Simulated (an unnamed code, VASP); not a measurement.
## Hf2SiOF2 in VASP and in the unnamed code

```
Hf Si O F
1.0
     3.86609    0.00000    0.00000
     0.00000    3.86609    0.00000
     0.00000    0.00000    5.34522
Hf Si O F
2 1 1 2
Direct
  0.00000 0.50000 0.50000
  0.50000 0.00000 0.50000
  0.00000 0.00000 0.00000
  0.00000 0.00000 0.50000
  0.50000 0.50000 0.77530
  0.50000 0.50000 0.22470
```

Change from the starting cell: species swapped into the LaCr2Si2C type (P4/mmm, No. 123).

Alike in both runs: task relaxation of cell and atoms; functional PBE; k mesh 4 × 4 × 4; occupations gaussian, width 0.1 eV; no spin polarisation.

|  | VASP | unnamed code |
| --- | --- | --- |
| version | VASP 6.6.1 | unnamed code |
| potentials or method | VASP PAW PBE potentials, release 64 (Hf_pv, Si, O, F) | scalar-relativistic, plane waves, PAW |
| plane-wave cutoff (eV) | 600 | 420 |
| valence electrons in the cell | 44 | 76 |

```tsv
	VASP	unnamed code	unnamed code less VASP
gap on the k mesh at the Fermi level, each at its own relaxed structure (eV)	none	none	-
relaxed volume (Å³/atom)	13.96	14.09	+0.134
relaxed length of the cell vector where the two differ most in proportion (Å)	4.313	4.332	+0.0196
```

A gap of «none» marks a metal or a gap that the smearing closes. VASP's potentials hold 44 valence electrons a cell and the unnamed code's 76, so a difference there can come from the potentials and not from the codes.

The k mesh is coarse, so the values compare programs but aren't converged. Spin-orbit coupling is off throughout.

Time and hardware:

- unnamed code: 97 s of wall time on 1 thread of an Intel Xeon at 2.5 GHz (Skylake/Cascade Lake), started by `dft run input.yaml --threads 1 --pin off --max-ram 2560MiB --backend cpu --events-out ev --progress --plain --runs-dir out`.

Each run was timed once on a host shared with other jobs, which can slow it. The unnamed code's time covers its whole relaxation, of 9 steps. The unnamed code was a development build.
